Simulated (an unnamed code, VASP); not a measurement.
**One calculation of BeSe3, two programs**

The input INCAR:

```
PREC = Accurate
ENCUT = 600
EDIFF = 1E-6
ISMEAR = 0
SIGMA = 0.1
LREAL = False
LASPH = True
NELM = 60
ALGO = Normal
ISIF = 3
LWAVE = False
LCHARG = False
GGA = PE
IBRION = 2
NSW = 80
EDIFFG = -0.025
```

The input KPOINTS:

```
regular mesh
0
Gamma
  4 4 2
```

The input POSCAR:

```
BeSe3
1.0
   -5.1726914392      0.0050623843      0.2984975069
    0.0070358070     -5.2676928749     -0.0978855653
   -0.6042406085     -0.9912514111      7.6841586369
Be Se
2 6
Direct
    0.0126985108     -0.0150240542     -0.0011216376
    0.4898092422      0.5239717829      0.0118888002
    0.2535937129      0.2618335544      0.8215149519
    0.8093872059      0.7277602233      0.8249426270
    0.7162757528      0.2440937187      0.1661041726
    0.2294977623      0.7493419467      0.1709095186
    0.9520593755      0.4512207902      0.3618038716
    0.5366784379      0.0568020380      0.6439576959
```

Input for the unnamed code:

```yaml
crystal:
  lattice:
    - [-5.1726914392, 0.0050623843, 0.2984975069]
    - [0.007035807, -5.2676928749, -0.0978855653]
    - [-0.6042406085, -0.9912514111, 7.6841586369]
  atoms:
    - { symbol: Be, position: [0.0126985108, -0.0150240542, -0.0011216376] }
    - { symbol: Be, position: [0.4898092422, 0.5239717829, 0.0118888002] }
    - { symbol: Se, position: [0.2535937129, 0.2618335544, 0.8215149519] }
    - { symbol: Se, position: [0.8093872059, 0.7277602233, 0.824942627] }
    - { symbol: Se, position: [0.7162757528, 0.2440937187, 0.1661041726] }
    - { symbol: Se, position: [0.2294977623, 0.7493419467, 0.1709095186] }
    - { symbol: Se, position: [0.9520593755, 0.4512207902, 0.3618038716] }
    - { symbol: Se, position: [0.5366784379, 0.056802038, 0.6439576959] }
basis:
  ecutwfc: 420
kpoints:
  mp_grid: { grid: [4, 4, 2] }
hamiltonian:
  xc: pbe
scf:
  occupations: { method: gaussian, width: 0.1 }
  lower_state_search: "off"
output:
  forces: true
  stress: true
  eigenvalues: true
relax:
  adjacent_minimum: "off"
  f_tol: 0.025
  max_steps: 60
  cell: { stress_tol: 0.25 }
```

Change from the starting cell: cell x1, atoms moved at random (sigma 0.1 Å) and cell strained at random (1.5 %), then relaxed without symmetry.

Alike in both runs: task relaxation of cell and atoms; functional PBE; k mesh 4 × 4 × 2; occupations gaussian, width 0.1 eV; no spin polarisation.

|  | VASP | unnamed code |
| --- | --- | --- |
| version | VASP 6.6.1 | unnamed code |
| potentials or method | VASP PAW PBE potentials, release 64 (Be, Se) | scalar-relativistic, plane waves, PAW |
| plane-wave cutoff (eV) | 600 | 420 |
| valence electrons in the cell | 40 | 100 |

|  | VASP | unnamed code | unnamed code less VASP |
| --- | --- | --- | --- |
| gap on the k mesh at the Fermi level, each at its own relaxed structure (eV) | 0.65 | 0.65 | +0.002 |
| relaxed volume (Å³/atom) | 25.44 | 25.42 | -0.018 |
| relaxed length of the cell vector where the two differ most in proportion (Å) | 7.511 | 7.531 | +0.0197 |

VASP's potentials hold 40 valence electrons a cell and the unnamed code's 100, so a difference there can come from the potentials and not from the codes.

How long it took:

|  | unnamed code | VASP |
| --- | --- | --- |
| wall time | 63 s | not given |
| run on | 1 thread | 1 core |
| processor | Intel Xeon 6975P-C (Granite Rapids) | Intel Xeon 6975P-C (Granite Rapids) |
| launch command | `dft run input.yaml --threads 1 --pin off --max-ram 2560MiB --backend cpu --events-out ev --progress --plain --runs-dir out` | `mpirun -np 1 vasp_std > vasp.out` |

Each time is that of a single run on a host shared with other jobs, which can slow it. The unnamed code's time covers its whole relaxation, of 7 steps. The unnamed code was a development build. These times show the scale of the cost.
